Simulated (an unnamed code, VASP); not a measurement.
# Si12O25 in VASP and in the unnamed code

```
Si O
1.0
    -2.51041    4.34816    5.50927
     5.02082    0.00000    5.50927
     5.02082    8.69631    0.00000
Si O
12 25
Cartesian
  4.1509 2.0639 7.3304
  1.3513 6.5118 7.4076
  1.5296 2.2866 -0.0312
  1.7662 2.3095 5.4654
  4.7027 4.2795 3.8804
  0.1493 4.3364 3.6793
  6.5223 6.4166 7.2996
  3.6668 10.6994 7.4952
  4.0013 6.6387 -0.0842
  3.8923 6.6346 5.6496
  7.5705 8.6719 3.6018
  2.6312 8.6896 3.6121
  3.7337 3.1632 3.1847
  4.2121 3.2403 8.4574
  5.8991 3.5967 4.7569
  1.0678 3.6254 4.8274
  0.6019 1.7583 1.2009
  2.9004 6.4850 6.9297
  3.7865 5.2568 4.7903
  4.2244 5.4566 9.8854
  3.2683 2.5755 6.0412
  0.4640 7.0160 6.1338
  1.1076 5.0397 2.5662
  0.8705 5.0367 7.9029
  6.5720 7.5379 3.0086
  6.6835 7.6157 8.3830
  8.6006 8.0114 4.6668
  3.5311 7.9237 4.7336
  2.8816 6.1532 0.9852
  4.9468 9.8097 6.9086
  6.6810 9.7857 4.4012
  6.7343 9.8035 9.8532
  5.4027 6.8094 6.1981
  2.8629 11.3203 6.2313
  3.6171 9.3908 2.5136
  2.8038 9.5381 8.1978
  1.1201 10.6442 1.4524
```

Alike in both runs: task single point; functional PBE0; k mesh 1 × 1 × 1; occupations fermi-dirac, width 0.01 eV; no spin polarisation.

```csv
,VASP,unnamed code
version,VASP 6.6.1,unnamed code
potentials or method,"VASP PAW PBE potentials, release 64 (Si, O)",plane-wave PAW DFT
plane-wave cutoff (eV),520,420
valence electrons in the cell,198,198
```

The unnamed code gave:

| Property | Result |
| --- | --- |
| gap on the k mesh at the Fermi level (eV) | 7.63 |
| rms of the force components (eV/Å) | 0.209 |

**Question.** What did VASP give for the same quantities?

**Answer.** gap on the k mesh at the Fermi level (eV): 7.69; rms of the force components (eV/Å): 0.193.

Cost of the runs:

|  | VASP | unnamed code |
| --- | --- | --- |
| wall time | not given | 12 s |
| run on | 1 core | 8 threads |
| processor | virtual AMD Turin | Arm Neoverse V2 |
| launch command | `mpirun -np 1 vasp_gam > vasp.out` | `dft run input.yaml --threads 8 --pin off --max-ram 18841MiB --backend cpu --events-out ev --progress --plain --runs-dir out` |

Each time is that of a single run on a host shared with other jobs, which can slow it. A run may also have computed things that aren't shown. The unnamed code was a development build. These times show the scale of the cost.
